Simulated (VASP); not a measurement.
Te2Mo, 6 atoms in the cell. The typed cell holds 6 atoms: a = 3.495 Å, b = 3.495 Å, c = 13.691 Å, α = 90.00°, β = 90.00°, γ = 120.00°. 

| Property | Result |
| --- | --- |
| Program | VASP 6.6.1 |
| Task | relaxation of cell and atoms |
| Functional | PBE |
| Dispersion | D3(BJ) |
| Potentials or basis | VASP PAW PBE potentials, release 64 (Mo_sv, Te) |
| Cutoff | 500 eV |
| k mesh | 9 × 9 × 2 |
| Occupations | gaussian, width 0.02 eV |
| Spin | no spin polarisation |
| Dipole correction | no |
| Further INCAR settings | ALGO = Normal; EDIFF = 1e-07; IBRION = 2; EDIFFG = -0.01; NSW = 80; ISIF = 3 |

Potentials or basis: VASP PAW PBE potentials, release 64 (Mo_sv, Te).

Launch:

```console
$ cat potpaw_PBE.64/Mo_sv/POTCAR potpaw_PBE.64/Te/POTCAR > POTCAR
$ mpirun -np 1 vasp_std > vasp.out
```

Hardware: 1 thread of Oxide Virtual Turin-like Processor (shared host).

Question: How long does it take, and how much memory?

Answer: It took 4.8 min on 1 thread of Oxide Virtual Turin-like Processor, on a shared host, peak memory 0.3 GiB. Counts: scf iterations 34, k points 24, ion steps 3.
